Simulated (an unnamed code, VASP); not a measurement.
# Two plane-wave programs on BN

INCAR

```
ALGO = Normal
EDIFF = 1E-6
ENCUT = 600
GGA = PE
GGA_COMPAT = F
ISIF = 2
ISMEAR = 0
LASPH = T
LCHARG = T
LELF = T
LREAL = F
LVHAR = T
LWAVE = F
NBANDS = 26
NELM = 120
PREC = Accurate
SIGMA = 0.05
```

The input KPOINTS:

```
k-points
0
Gamma
  10 10 2
```

Contents of POSCAR:

```
BN
1.0
   -2.5116193520      0.0000000000      0.0000000000
   -1.2558096760     -2.1751261634      0.0000000000
   -0.8372064507     -0.7250420545     16.8407423124
B N
4 4
Direct
    0.1875000000      0.0416666667      0.8750000000
    0.2708333333      0.2083333333      0.3750000000
    0.6458333333      0.6250000000      0.1250000000
    0.5625000000      0.4583333333      0.6250000000
    0.3125000000      0.2916666667      0.1250000000
    0.2291666667      0.1250000000      0.6250000000
    0.5208333333      0.3750000000      0.8750000000
    0.6041666667      0.5416666667      0.3750000000
```

Input for the unnamed code:

```yaml
crystal:
  lattice:
    - [-2.511619352, 0.0, 0.0]
    - [-1.255809676, -2.1751261634, 0.0]
    - [-0.8372064507, -0.7250420545, 16.8407423124]
  atoms:
    - { symbol: B, position: [0.1875, 0.0416666667, 0.875] }
    - { symbol: B, position: [0.2708333333, 0.2083333333, 0.375] }
    - { symbol: B, position: [0.6458333333, 0.625, 0.125] }
    - { symbol: B, position: [0.5625, 0.4583333333, 0.625] }
    - { symbol: "N", position: [0.3125, 0.2916666667, 0.125] }
    - { symbol: "N", position: [0.2291666667, 0.125, 0.625] }
    - { symbol: "N", position: [0.5208333333, 0.375, 0.875] }
    - { symbol: "N", position: [0.6041666667, 0.5416666667, 0.375] }
basis:
  ecutwfc: 520.0
kpoints:
  mp_grid: { grid: [10, 10, 2] }
hamiltonian:
  xc: pbe
  pseudopotentials: { kind: paw, paw: { folder: soft_1 } }
scf:
  occupations: { method: gaussian, width: 0.05 }
output:
  forces: true
  stress: true
  eigenvalues: true
```

Alike in both runs: task single point; functional PBE; k mesh 10 × 10 × 2; occupations gaussian, width 0.05 eV; no spin polarisation.

```csv
,VASP,unnamed code
version,VASP 6.6.1,unnamed code
potentials or method,"VASP PAW PBE potentials, release 64 (B, N)","scalar-relativistic, plane waves, PAW"
plane-wave cutoff (eV),600,520
valence electrons in the cell,32,32
```

The unnamed code gave:

- gap on the k mesh at the Fermi level (eV): 4.49
- least direct gap on the mesh (eV): 4.83
- pressure (GPa): 0.0
- traceless stress, the component that is largest in VASP (GPa): 0.06

Task: Which values does VASP return?

Result: gap on the k mesh at the Fermi level (eV): 4.49; least direct gap on the mesh (eV): 4.83; pressure (GPa): 0.0; traceless stress, the component that is largest in VASP (GPa): -0.19.

Run times:

- unnamed code: 19 s of wall time on 2 threads of an Arm Neoverse N1, started by `dft run input.yaml --threads 2 --pin off --max-ram 4096MiB --backend cpu --events-out ev --progress --plain --runs-dir out`.

Each time is that of a single run on a host shared with other jobs, which can slow it. A run may also have computed things that aren't shown. The unnamed code was a development build.
